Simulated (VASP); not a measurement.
Write the native input for VASP 6.6.1 that does the following.

```yaml
Task: single point
Functional: PBE
Potentials_or_basis: VASP PAW PBE potentials, release 64 (Ba_sv, Hf_pv, O)
Cutoff: 600 eV
k_mesh: 4 × 4 × 3
Occupations: gaussian, width 0.2 eV
Spin: no spin polarisation
Dipole_correction: no
Further_INCAR_settings: ALGO = Normal; EDIFF = 1e-06; NBANDS = 36
```

The structure of BaHf2O4 lies in POSCAR:

```
BaHf2O4
1.0
    3.9967692102      0.0000000000      0.0000000000
    0.0000000000      3.9967692102      0.0000000000
    0.0000000000      0.0000000000      8.0075308188
Ba Hf O
1 2 4
Direct
    0.0000000000      0.0000000000      0.0000000000
    0.5000000000      0.5000000000      0.2969668371
    0.5000000000      0.5000000000      0.7030331629
    0.0000000000      0.5000000000      0.2343210460
    0.5000000000      0.0000000000      0.2343210460
    0.0000000000      0.5000000000      0.7656789540
    0.5000000000      0.0000000000      0.7656789540
```

These files were run (other wordings do the same):

INCAR

```
ALGO = Normal ; EDIFF = 1E-6
ENCUT = 600 ; GGA = PE
GGA_COMPAT = F ; ISIF = 2
ISMEAR = 0 ; LASPH = T
LCHARG = T ; LELF = T
LREAL = F ; LVHAR = T
LWAVE = F ; NBANDS = 36
NELM = 120 ; PREC = Accurate
SIGMA = 0.2
```

KPOINTS

```
k-points
0
Gamma
  4 4 3
```

Potentials or basis: VASP PAW PBE potentials, release 64 (Ba_sv, Hf_pv, O).

Launch:

```console
$ cat potpaw_PBE.64/Ba_sv/POTCAR potpaw_PBE.64/Hf_pv/POTCAR potpaw_PBE.64/O/POTCAR > POTCAR
$ mpirun -np 1 vasp_std > vasp.out
```

It gave:

* Pressure: -0.2 GPa
* Largest force: 0.153 eV/Å
* Band gap on the k mesh: 0.95 eV (least direct gap 1.10 eV)

Caveat: spin-orbit coupling is left out, which moves the levels of the heavy elements.

It took 65 s on 1 thread of Intel Xeon 8481C, on a shared host, peak memory 0.28 GiB.
